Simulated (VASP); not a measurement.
# Cu: relaxation of the atoms with PBE+D3(BJ)

The system is Cu, a slab with vacuum.

```xyz
16
Lattice="5.0394 0.0000 0.0000 0.0000 5.0394 0.0000 0.0000 0.0000 21.3451" Properties=species:S:1:pos:R:3 pbc="T T T"
Cu    1.2598    1.2598    8.0000
Cu    1.2598    3.7795    8.0000
Cu    3.7795    1.2598    8.0000
Cu    3.7795    3.7795    8.0000
Cu    2.5197    2.5197    9.7817
Cu    2.5197    0.0000    9.7817
Cu    0.0000    2.5197    9.7817
Cu    0.0000    0.0000    9.7817
Cu    3.7795    3.7795   11.5634
Cu    3.7795    1.2598   11.5634
Cu    1.2598    3.7795   11.5634
Cu    1.2598    1.2598   11.5634
Cu    0.0000    0.0000   13.3451
Cu    0.0000    2.5197   13.3451
Cu    2.5197    0.0000   13.3451
Cu    2.5197    2.5197   13.3451
```

```
Program                   : VASP 6.6.1
Task                      : relaxation of the atoms
Functional                : PBE
Dispersion                : D3(BJ)
Potentials or basis       : VASP PAW PBE potentials, release 64 (Cu)
Cutoff                    : 520 eV
k mesh                    : 4 × 4 × 1
Occupations               : gaussian, width 0.1 eV
Spin                      : no spin polarisation
Dipole correction         : yes
Atoms held fixed (from 0) : [0, 1, 2, 3, 4, 5, 6, 7]
Further INCAR settings    : LREAL = Auto; ALGO = Normal; EDIFF = 1e-06; IBRION = 2; EDIFFG = -0.03; NSW = 90
```

| Item | Value |
| --- | --- |
| Energy gained by relaxing | 1.0 meV/atom |
| Ionic steps | 6 |
| Band gap on the k mesh | zero (bands 88 and 89 overlap by 0.93 eV) |
| Dispersion energy per atom | -0.418 eV |

The path:
```tsv
step	energy change (eV)	largest force on free atoms (eV/Å)	pressure (GPa)
1	0.0000	0.2209	-0.78
2	-0.0074	0.1232	-0.76
3	-0.0103	0.0781	-0.75
4	-0.0117	0.0685	-0.81
5	-0.0147	0.0394	-0.90
6	-0.0162	0.0150	-1.08
```

Final structure:
```xyz
16
Lattice="5.0394 0.0000 0.0000 0.0000 5.0394 0.0000 0.0000 0.0000 21.3451" Properties=species:S:1:pos:R:3 pbc="T T T"
Cu    1.2598    1.2598    8.0000
Cu    1.2598    3.7795    8.0000
Cu    3.7795    1.2598    8.0000
Cu    3.7795    3.7795    8.0000
Cu    2.5197    2.5197    9.7817
Cu    2.5197    0.0000    9.7817
Cu    0.0000    2.5197    9.7817
Cu    0.0000    0.0000    9.7817
Cu    3.7795    3.7795   11.6094
Cu    3.7795    1.2598   11.6094
Cu    1.2598    3.7795   11.6094
Cu    1.2598    1.2598   11.6094
Cu    0.0000    5.0394   13.3855
Cu    0.0000    2.5197   13.3855
Cu    2.5197    0.0000   13.3855
Cu    2.5197    2.5197   13.3855
```

Levels at points of the mesh, in eV from the Fermi level:
```tsv
k point	band 86	band 87	band 88	band 89	band 90	band 91
(0.00, 0.00, 0.00)	-0.33	-0.33	-0.33	-0.02	-0.02	-0.02
(0.50, 0.00, 0.00)	-1.08	0.80	0.80	0.80	0.80	1.26
(0.50, 0.50, 0.00)	-1.17	-1.17	-1.17	0.33	0.33	0.33
```

It took 12 min on 1 × NVIDIA H100 80GB with 1 thread of AMD EPYC 7R13 Processor (Zen 3), with other jobs on the host, peak memory 1.6 GiB.
